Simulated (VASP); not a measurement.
GaSi7O16 (a cell with a defect), 24 atoms in the cell. The cell holds a defect, 24 atoms: a = 8.726 Å, b = 8.726 Å, c = 7.186 Å, α = 65.69°, β = 65.69°, γ = 48.63°. 

- Program: VASP 6.6.1
- Task: single point
- Functional: PBE
- Potentials or basis: VASP PAW PBE potentials, release 64 (Si, Ga_d, O)
- Cutoff: 520 eV
- k mesh: 1 × 1 × 1, shifted
- Occupations: gaussian, width 0.01 eV
- Spin: no spin polarisation
- Dipole correction: no
- Charge: -1
- Further INCAR settings: ALGO = Normal; EDIFF = 1e-06; NBANDS = 86; NELECT = 138.0

Potentials or basis: VASP PAW PBE potentials, release 64 (Si, Ga_d, O).

Run with:

```bash
$ cat potpaw_PBE.64/Si/POTCAR potpaw_PBE.64/Ga_d/POTCAR potpaw_PBE.64/O/POTCAR > POTCAR
$ mpirun -np 1 vasp_std > vasp.out
```

Hardware: 1 thread of Intel Xeon 8481C, with other jobs on the host.

Task: How long does it take, and how much memory?

Result: Wall time 5.7 min on 1 thread of Intel Xeon 8481C, on a shared host, peak memory 0.64 GiB. Counts: scf iterations 16, k points 4.
